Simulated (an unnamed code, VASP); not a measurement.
## One calculation of Tl, two programs

```xyz
1
Lattice="-1.9692 1.9692 1.9692 1.9692 -1.9692 1.9692 1.9692 1.9692 -1.9692" Properties=species:S:1:pos:R:3 pbc="T T T"
Tl    0.0000    0.0000    0.0000
```

Alike in both runs: task single point; functional LDA; k mesh 13 × 13 × 13; occupations fermi-dirac, width 0.1 eV; no spin polarisation.

```csv
,VASP,unnamed code
version,VASP 6.6.1,unnamed code
potentials or method,"VASP PAW LDA potentials, release 64 (Tl_d), cutoff 520 eV","plane waves (420 eV) with PAW, scalar-relativistic"
valence electrons in the cell,13,13
```

|  | VASP | unnamed code | unnamed code less VASP |
| --- | --- | --- | --- |
| pressure (GPa) | -3.5 | -3.5 | -0.01 |

LDA's correlation is that of Perdew and Zunger in VASP and of Perdew and Wang (1992) in the unnamed code.

Spin-orbit coupling is off throughout.

How long it took:

|  | VASP | unnamed code |
| --- | --- | --- |
| wall time | not given | 0.68 s |
| run on | 1 core | 2 threads |
| processor | Intel Xeon 6975P-C (Granite Rapids) | Intel Xeon 6975P-C (Granite Rapids) |
| launch command | `mpirun -np 1 vasp_std > vasp.out` | not recorded |

Each time is that of a single run on a host shared with other jobs, which can slow it. A run may also have computed things that aren't shown. The unnamed code was a development build. These times show the scale of the cost.
